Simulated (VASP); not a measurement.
# CdS (Fm-3m) in VASP: notebook

Aim: see how the results for CdS move with the level of theory and the settings. Levels: revPBE+D4, RPBE+D4, PBEsol+D3(BJ). Tasks: relaxation of cell and atoms.

All numbers are computed with VASP 6.6.1; they aren't measurements. Logs are shortened: lines on timing, memory, paths and dates and some standing lists are left out, and cuts for length are marked.

**1. The cell of the first run**

It takes space group Fm-3m (No. 225, cubic). Conventional cell: a = 5.506 Å, b = 5.506 Å, c = 5.506 Å, α = 90.00°, β = 90.00°, γ = 90.00°. Within 3.6 Å of Cd (site symmetry m-3m) lie 6 S at 2.75 Å. Within 3.6 Å of S (site symmetry m-3m) lie 6 Cd at 2.75 Å.

**2. Relaxation of cell and atoms, revPBE+D4**

Contents of INCAR:

```
PREC = Accurate
ENCUT = 540
EDIFF = 1E-7
ISMEAR = -1
SIGMA = 0.05
LREAL = False
LASPH = True
NELM = 120
ALGO = Normal
ISIF = 3
LWAVE = False
LCHARG = False
GGA = RE
IVDW = 13
IBRION = 2
NSW = 60
EDIFFG = -0.01
GGA_COMPAT = False
NELMIN = 4
```

Contents of KPOINTS:

```
Automatic mesh
0
Gamma
  8 8 8
```

Contents of POSCAR:

```
CdS
1.0
    0.0000000000      2.7532440000      2.7532440000
    2.7532440000      0.0000000000      2.7532440000
    2.7532440000      2.7532440000      0.0000000000
Cd S
1 1
Direct
    0.0000000000      0.0000000000      0.0000000000
    0.5000000000      0.5000000000      0.5000000000
```

Potentials or basis: VASP PAW PBE potentials, release 64 (Cd_sv_GW, S).

Launch:

```sh
> cat potpaw_PBE.64/Cd_sv_GW/POTCAR potpaw_PBE.64/S/POTCAR > POTCAR
> mpirun -np 1 vasp_std > vasp.out
```

OUTCAR:

```text
PREC = Accurate
   ENCUT = 540
   EDIFF = 1E-7
   ISMEAR = -1
   LREAL = False
   LASPH = True
   NELM = 120
   ISIF = 3
   GGA = RE
   IVDW = 13
   IBRION = 2
   NSW = 60
   EDIFFG = -0.01
   NELMIN = 4

 ion  position               nearest neighbor table
   1  0.000  0.000  0.000-
   2  0.500  0.500  0.500-

  LATTYP: Found a face centered cubic cell.
 ALAT       =     5.5064880000

  Lattice vectors:

 A1 = (   0.0000000000,   2.7532440000,   2.7532440000)
 A2 = (   2.7532440000,   0.0000000000,   2.7532440000)
 A3 = (   2.7532440000,   2.7532440000,   0.0000000000)

Analysis of symmetry for initial positions (statically):
=====================================================================
 Subroutine PRICEL returns:
 Original cell was already a primitive cell.

 Routine SETGRP: Setting up the symmetry group for a
 face centered cubic supercell.

 Subroutine GETGRP returns: Found 48 space group operations
[... 9 lines left out ...]

 Routine SETGRP: Setting up the symmetry group for a
 face centered cubic supercell.

 Subroutine GETGRP returns: Found 48 space group operations
[... 11 lines left out ...]
                                     Primitive cell

  volume of cell :      41.7411

  direct lattice vectors                    reciprocal lattice vectors
     0.000000000  2.753244000  2.753244000    -0.181603955  0.181603955  0.181603955
     2.753244000  0.000000000  2.753244000     0.181603955 -0.181603955  0.181603955
     2.753244000  2.753244000  0.000000000     0.181603955  0.181603955 -0.181603955

  length of vectors
     3.893675005  3.893675005  3.893675005     0.314547277  0.314547277  0.314547277

  position of ions in fractional coordinates (direct lattice)
     0.000000000  0.000000000  0.000000000
     0.500000000  0.500000000  0.500000000

  ion indices of the primitive-cell ions
   primitive index   ion index
                 1           1
                 2           2

----------------------------------------------------------------------------------------

 KPOINTS: Automatic mesh

Automatic generation of k-mesh.
 Grid dimensions read from file:
 generate k-points for:    8    8    8

 Generating k-lattice:

  Cartesian coordinates                     Fractional coordinates (reciprocal lattice)
    -0.022700494  0.022700494  0.022700494     0.125000000  0.000000000  0.000000000
     0.022700494 -0.022700494  0.022700494     0.000000000  0.125000000  0.000000000
     0.022700494  0.022700494 -0.022700494     0.000000000  0.000000000  0.125000000

  Length of vectors
     0.039318410  0.039318410  0.039318410

  Shift w.r.t. Gamma in fractional coordinates (k-lattice)
     0.000000000  0.000000000  0.000000000

 Subroutine IBZKPT returns following result:
 ===========================================

 Found     29 irreducible k-points:

 Following reciprocal coordinates:
            Coordinates               Weight
  0.000000  0.000000  0.000000      1.000000
  0.125000  0.000000  0.000000      8.000000
  0.250000  0.000000  0.000000      8.000000
  0.375000  0.000000  0.000000      8.000000
  0.500000  0.000000  0.000000      4.000000
  0.125000  0.125000  0.000000      6.000000
[... 16 lines left out ...]
  0.500000  0.250000  0.125000     48.000000
 -0.375000  0.250000  0.125000     24.000000
 [... further k-points ...]
   k-points           NKPTS =     29   k-points in BZ     NKDIM =     29   number of bands    NBANDS=     17
   number of dos      NEDOS =    301   number of ions     NIONS =      2
   total plane-waves  NPLWV =  27000
   dimension x,y,z NGX =    30 NGY =   30 NGZ =   30
   dimension x,y,z NGXF=    60 NGYF=   60 NGZF=   60
   ions per type =               1   1
   NGX,Y,Z   is equivalent  to a cutoff of  12.81, 12.81, 12.81 a.u.
   NGXF,Y,Z  is equivalent  to a cutoff of  25.62, 25.62, 25.62 a.u.
 SYSTEM =  unknown system
   PREC   = accura    normal or accurate (medium, high low for compatibility)
   ISTART =      0    job   : 0-new  1-cont  2-samecut
   ICHARG =      2    charge: 1-file 2-atom 10-const
   ISPIN  =      1    spin polarized calculation?
   LNONCOLLINEAR =      F non collinear calculations
   LSORBIT =      F    spin-orbit coupling
   LASPH  =      T    aspherical Exc in radial PAW
   ENCUT  =  540.0 eV  39.69 Ry    6.30 a.u.   7.38  7.38  7.38*2*pi/ulx,y,z
   NELM   =    120;   NELMIN=  4; NELMDL= -5     # of ELM steps
   EDIFF  = 0.1E-06   stopping-criterion for ELM
   LREAL  =      F    real-space projection
   EDIFFG = -.1E-01   stopping-criterion for IOM
   NSW    =     60    number of steps for IOM
   IBRION =      2    ionic relax: 0-MD 1-quasi-New 2-CG
   NFREE  =      1    steps in history (QN), initial steepest desc. (CG)
   ISIF   =      3    stress and relaxation
   ISYM   =      2    0-nonsym 1-usesym 2-fastsym
   POTIM  = 0.5000    time-step for ionic-motion
   TEBEG  =    0.0;   TEEND  =   0.0 temperature during run
   PSTRESS=    0.0 pullay stress
   NELECT =      26.0000    total number of electrons
   NUPDOWN=      -1.0000    fix difference up-down
   EMIN   =  10.00;   EMAX   =-10.00  energy-range for DOS
   EFERMI =   0.00;   METHOD = LEGACY
   ISMEAR =    -1;   SIGMA  =   0.05  broadening in eV -4-tet -1-fermi 0-gaus
   EFERMI_NEDOS =   21; number of points for ismear=-14 and -15
   IALGO  =     38    algorithm
   IMIX   =      4    mixing-type and parameters
     AMIX     =   0.40;   BMIX     =  1.00
     AMIX_MAG =   1.60;   BMIX_MAG =  1.00
  volume/ion in A,a.u.               =      20.87       140.84
  Fermi-wavevector in a.u.,A,eV,Ry     =   1.398120  2.642065 26.595862  1.954741
  Thomas-Fermi vector in A             =   2.521310
   LORBIT       =      0    0 simple, 1 ext, 2 COOP (PROOUT), +10 PAW based schemes
   GGA     = RE    functional components
   LHFCALC =     F    Hartree Fock is set to
   AEXX    =    0.0000 exact exchange contribution
   IVDW    =    13    specifies the selected vdW correction
   LEPSILON=     F    determine dielectric tensor
   LRPA    =     F    only Hartree local field effects (RPA)
 conjugate gradient relaxation of ions
 non-spin polarized calculation
  energy-cutoff  :      540.00
  volume of cell :       41.74
 maximum number of plane-waves:      1243
 NGX is ok and might be reduce to    30
   NGX = 15   NGY = 15   NGZ = 15

--------------------------------------- Ionic step        1  -------------------------------------------

 number of electron      25.9999986 magnetization

 Free energy of the ion-electron system (eV)
  ---------------------------------------------------
  ext. energy  EPLUGINS =         0.00000000
  ---------------------------------------------------
  free energy    TOTEN  =        -5.32083010 eV

  energy without entropy =       -5.32028132  energy(sigma->0) =       -5.32055571

------------------------ aborting loop because EDIFF is reached ----------------------------------------

  DFT-D4 for vdW energy calculation

  Edisp (eV):   -1.35951

  FORCE on cell =-STRESS in cart. coord.  units (eV):
  Direction    XX          YY          ZZ          XY          YZ          ZX
  --------------------------------------------------------------------------------------
  -------------------------------------------------------------------------------------
  Total      -1.33803    -1.33803    -1.33803     0.00000    -0.00000    -0.00000
  in kB     -51.35833   -51.35833   -51.35833     0.00000    -0.00000    -0.00000
  external pressure =      -51.36 kB  Pullay stress =        0.00 kB

 VOLUME and BASIS-vectors are now :
 -----------------------------------------------------------------------------
  energy-cutoff  :      540.00
  volume of cell :       41.74
      direct lattice vectors                 reciprocal lattice vectors
     0.000000000  2.753244000  2.753244000    -0.181603955  0.181603955  0.181603955
     2.753244000  0.000000000  2.753244000     0.181603955 -0.181603955  0.181603955
     2.753244000  2.753244000  0.000000000     0.181603955  0.181603955 -0.181603955
[... 41 lines left out ...]
 POSITION                                       TOTAL-FORCE (eV/Angst)
 -----------------------------------------------------------------------------------
      2.66438     -0.00000      2.66438        -0.000000     -0.000000      0.000000
      2.66438      2.66438      2.66438         0.000000      0.000000     -0.000000
 -----------------------------------------------------------------------------------
    total drift:                                0.000000      0.000000      0.000000

  FREE ENERGIE OF THE ION-ELECTRON SYSTEM (eV)
  ---------------------------------------------------
  free  energy   TOTEN  =        -6.7145943661 eV

  energy  without entropy=       -6.7140509210  energy(sigma->0) =       -6.71432264

--------------------------------------- Ionic step        3  -------------------------------------------

 number of electron      26.0000008 magnetization

 Free energy of the ion-electron system (eV)
  ---------------------------------------------------
  ext. energy  EPLUGINS =         0.00000000
  ---------------------------------------------------
  free energy    TOTEN  =        -5.27201702 eV

  energy without entropy =       -5.27149000  energy(sigma->0) =       -5.27175351

 E-fermi :   5.6453     XC(G=0): -10.6629

 val. band max:        5.4192434219   @ k =   0.5000   0.0000   0.0000
 cond. band min:       5.7589396686   @ k =   0.5000   0.5000   0.0000
 fundamental gap:      0.3396962467
 Fermi energy:         5.6453057481

 k-point     1 :       0.0000    0.0000    0.0000
  band No.  band energies     occupation
      1     -96.2714      2.00000
      2     -57.3417      2.00000
      3     -57.3417      2.00000
      4     -57.3417      2.00000
      5      -7.7012      2.00000
      6      -2.3040      2.00000
[... 9 lines left out ...]
     16      14.6708      0.00000
     17      14.6708      0.00000
[... 441 lines left out ...]
 k-point    24 :      -0.3750    0.2500    0.1250
  band No.  band energies     occupation
      1     -96.2713      2.00000
      2     -57.3427      2.00000
      3     -57.3417      2.00000
      4     -57.3414      2.00000
      5      -6.5065      2.00000
      6      -2.5707      2.00000
[... 9 lines left out ...]
     16      12.9354      0.00000
     17      13.6990      0.00000

 [... further k-points ...]

------------------------ aborting loop because EDIFF is reached ----------------------------------------

  DFT-D4 for vdW energy calculation

  Edisp (eV):   -1.45413

  FORCE on cell =-STRESS in cart. coord.  units (eV):
  Direction    XX          YY          ZZ          XY          YZ          ZX
  --------------------------------------------------------------------------------------
  -------------------------------------------------------------------------------------
  Total       0.00078     0.00078     0.00078     0.00000     0.00000    -0.00000
  in kB       0.03194     0.03194     0.03194     0.00000     0.00000    -0.00000
  external pressure =        0.03 kB  Pullay stress =        0.00 kB

 VOLUME and BASIS-vectors are now :
 -----------------------------------------------------------------------------
  energy-cutoff  :      540.00
  volume of cell :       39.06
      direct lattice vectors                 reciprocal lattice vectors
     0.000000000  2.692955112  2.692955112    -0.185669638  0.185669638  0.185669638
     2.692955112 -0.000000000  2.692955112     0.185669638 -0.185669638  0.185669638
     2.692955112  2.692955112 -0.000000000     0.185669638  0.185669638 -0.185669638

 POSITION                                       TOTAL-FORCE (eV/Angst)
 -----------------------------------------------------------------------------------
      0.00000      0.00000      0.00000        -0.000000      0.000000      0.000000
      2.69296      2.69296      2.69296         0.000000     -0.000000     -0.000000
 -----------------------------------------------------------------------------------
    total drift:                               -0.000000      0.000000      0.000000

  FREE ENERGIE OF THE ION-ELECTRON SYSTEM (eV)
  ---------------------------------------------------
  free  energy   TOTEN  =        -6.7261453932 eV

  energy  without entropy=       -6.7256183672  energy(sigma->0) =       -6.72588188

 reached required accuracy - stopping structural energy minimisation
```

Wall time 54 s (1 thread of Intel Xeon Platinum 8375C at 2.90GHz (Ice Lake), shared host); peak memory 0.2 GiB.

What came out:

- Free energy: -6.7261 eV
- Relaxed volume: 19.53 Å³/atom
- Relaxed cell: a = 3.808 Å, b = 3.808 Å, c = 3.808 Å, α = 60.00°, β = 60.00°, γ = 60.00°
- Space group after relaxing (to 0.05 Å): Fm-3m (No. 225)
- Energy gained by relaxing: 22.9 meV/atom
- Ionic steps: 3
- Pressure after relaxing: 0.0 GPa
- Band gap on the k mesh: 0.34 eV, indirect (least direct gap 2.10 eV)
- Dispersion energy per atom: -0.727 eV

The path:
| step | energy change (eV) | largest force (eV/Å) | pressure (GPa) | volume (Å³) |
| --- | --- | --- | --- | --- |
| 1 | 0.0000 | 0.0000 | -5.14 | 41.74 |
| 2 | -0.0343 | 0.0000 | 3.10 | 37.83 |
| 3 | -0.0458 | 0.0000 | 0.00 | 39.06 |

Final structure:
```cif
data_structure
_symmetry_space_group_name_H-M 'P 1'
_symmetry_Int_Tables_number 1
_cell_length_a 3.8084
_cell_length_b 3.8084
_cell_length_c 3.8084
_cell_angle_alpha 60.000
_cell_angle_beta 60.000
_cell_angle_gamma 60.000
_cell_volume 39.06
loop_
_atom_site_label
_atom_site_type_symbol
_atom_site_fract_x
_atom_site_fract_y
_atom_site_fract_z
_atom_site_occupancy
Cd1 Cd 0.00000 0.00000 0.00000 1
S1 S 0.50000 0.50000 0.50000 1
```

Caveat: the PAW data sets were made with another functional, which shifts forces and pressure a little. A k mesh can miss the band edges.

**3. Relaxation of cell and atoms, RPBE+D4**

Contents of INCAR:

```
PREC     = Accurate       # precision mode
ENCUT    = 540            # plane-wave cutoff, eV
EDIFF    = 1E-7           # SCF threshold, eV
ISMEAR   = -1             # smearing method
SIGMA    = 0.05           # smearing width, eV
LREAL    = False          # projectors in reciprocal space
LASPH    = True           # aspherical terms in the spheres
NELM     = 120            # most SCF steps
ALGO     = Normal         # electronic algorithm
ISIF     = 3              # what is computed and relaxed
LWAVE    = False          # write WAVECAR
LCHARG   = False          # write CHGCAR
GGA      = RP             # functional
IVDW     = 13             # dispersion correction
IBRION   = 2              # ionic algorithm
NSW      = 60             # ionic steps
EDIFFG   = -0.01          # ionic threshold
GGA_COMPAT= False        
NELMIN   = 4
```

KPOINTS is that of step 2.

POSCAR is that of step 2.

Potentials or basis: VASP PAW PBE potentials, release 64 (Cd_sv_GW, S).

Launch:

```sh
> cat potpaw_PBE.64/Cd_sv_GW/POTCAR potpaw_PBE.64/S/POTCAR > POTCAR
> mpirun -np 1 vasp_std > vasp.out
```

It took 39 s on 1 thread of Intel Xeon 6975P-C (Granite Rapids), shared host; peak memory 0.2 GiB.

It converged, with:

* Free energy: -6.8083 eV
* Relaxed volume: 19.52 Å³/atom
* Relaxed cell: a = 3.808 Å, b = 3.808 Å, c = 3.808 Å, α = 60.00°, β = 60.00°, γ = 60.00°
* Space group after relaxing (to 0.05 Å): Fm-3m (No. 225)
* Energy gained by relaxing: 23.6 meV/atom
* Ionic steps: 3
* Pressure after relaxing: 0.0 GPa
* Band gap on the k mesh: 0.37 eV, indirect (least direct gap 2.14 eV)
* Dispersion energy per atom: -0.822 eV

The path:
```csv
step,energy change (eV),largest force (eV/Å),pressure (GPa),volume (Å³)
1,0.0000,0.0000,-5.23,41.74
2,-0.0347,0.0000,3.24,37.76
3,-0.0471,0.0000,0.00,39.03
```

Final structure:
```
Cd S
1.0
     0.00000    2.69234    2.69234
     2.69234    0.00000    2.69234
     2.69234    2.69234    0.00000
Cd S
1 1
Direct
  0.00000 0.00000 0.00000
  0.50000 0.50000 0.50000
```

Levels at points of the mesh, in eV from the valence-band top:
```
           k point  band 10  band 11  band 12  band 13  band 14  band 15  band 16  band 17
(0.00, 0.00, 0.00)    -7.72    -0.86    -0.86    -0.86     1.28     9.26     9.26     9.26
(0.50, 0.00, 0.00)    -7.49    -5.02     0.00     0.00     3.57     5.94     5.94     7.34
(0.50, 0.50, 0.00)    -6.63    -4.52    -2.32    -2.32     0.37     6.03    10.26    11.75
```

Caveat: the PAW data sets were made with another functional, which shifts forces and pressure a little. A k mesh can miss the band edges.

**4. Relaxation of cell and atoms, PBEsol+D3(BJ)**

Contents of INCAR:

```
SYSTEM = CdS
ALGO     = Normal         ! electronic algorithm
EDIFF    = 1E-7           ! SCF threshold, eV
EDIFFG   = -0.01          ! ionic threshold
ENCUT    = 540            ! plane-wave cutoff, eV
GGA      = PS             ! functional
GGA_COMPAT= .False.      
IBRION   = 2              ! ionic algorithm
ISIF     = 3              ! what is computed and relaxed
ISMEAR   = -1             ! smearing method
IVDW     = 12             ! dispersion correction
LASPH    = .True.         ! aspherical terms in the spheres
LCHARG   = .False.        ! write CHGCAR
LREAL    = .False.        ! projectors in reciprocal space
LWAVE    = .False.        ! write WAVECAR
NELM     = 120            ! most SCF steps
NELMIN   = 4            
NSW      = 60             ! ionic steps
PREC     = Accurate       ! precision mode
SIGMA    = 0.05           ! smearing width, eV
```

Contents of KPOINTS:

```
k-points
0
Gamma
  8 8 8
  0 0 0
```

POSCAR is that of step 3.

Launch:

```sh
> cat potpaw_PBE.64/Cd_sv_GW/POTCAR potpaw_PBE.64/S/POTCAR > POTCAR
> mpirun -np 1 vasp_std > vasp.out
```

Wall time 44 s (1 thread of Intel Xeon 6975P-C (Granite Rapids), shared host); peak memory 0.2 GiB.

It converged, with:

```
Free energy                            : -7.4469 eV
Relaxed volume                         : 18.88 Å³/atom
Relaxed cell                           : a = 3.765 Å, b = 3.765 Å, c = 3.765 Å, α = 60.00°, β = 60.00°, γ = 60.00°
Space group after relaxing (to 0.05 Å) : Fm-3m (No. 225)
Energy gained by relaxing              : 54.8 meV/atom
Ionic steps                            : 3
Pressure after relaxing                : 0.0 GPa
Dispersion energy per atom             : -0.354 eV
```

The path:
```tsv
step	energy change (eV)	largest force (eV/Å)	pressure (GPa)	volume (Å³)
1	0.0000	0.0000	-7.99	41.74
2	-0.0739	0.0000	6.05	35.76
3	-0.1095	0.0000	-0.02	37.75
```

Final structure:
```cif
data_structure
_symmetry_space_group_name_H-M 'P 1'
_symmetry_Int_Tables_number 1
_cell_length_a 3.7655
_cell_length_b 3.7655
_cell_length_c 3.7655
_cell_angle_alpha 60.000
_cell_angle_beta 60.000
_cell_angle_gamma 60.000
_cell_volume 37.75
loop_
_atom_site_label
_atom_site_type_symbol
_atom_site_fract_x
_atom_site_fract_y
_atom_site_fract_z
_atom_site_occupancy
Cd1 Cd 0.00000 0.00000 0.00000 1
S1 S 0.50000 0.50000 0.50000 1
```

Levels at points of the mesh, in eV from the Fermi level:
```csv
k point,band 9,band 10,band 11,band 12,band 13,band 14,band 15,band 16,band 17
"(0.00, 0.00, 0.00)",-7.94,-7.94,-1.10,-1.10,-1.10,1.04,9.03,9.03,9.03
"(0.50, 0.00, 0.00)",-7.67,-7.67,-5.42,-0.13,-0.13,3.12,5.58,5.58,7.33
"(0.50, 0.50, 0.00)",-7.58,-6.73,-5.03,-2.67,-2.67,-0.01,5.65,10.09,11.61
```

Caveat: the PAW data sets were made with another functional, which shifts forces and pressure a little; pairwise dispersion overbinds metals, which lowers pressure and volume.

**5. Summary**

```csv
level,gap on the mesh (eV),pressure (GPa),relaxed volume (Å³/atom)
revPBE+D4,0.34,0.0,19.53
RPBE+D4,0.37,0.0,19.52
PBEsol+D3(BJ),-,0.0,18.88
```

Alike in all rows: task relaxation of cell and atoms; potentials or basis VASP PAW PBE potentials, release 64 (Cd_sv_GW, S); no spin polarisation; cell relaxed; k mesh 8 × 8 × 8; cutoff (eV) 540; smearing fermi-dirac 0.05 eV.

Caveats: the PAW data sets were made with another functional, which shifts forces and pressure a little; pairwise dispersion overbinds metals, which lowers pressure and volume (some runs).

Absolute energies hang on the potentials; compare differences alone.
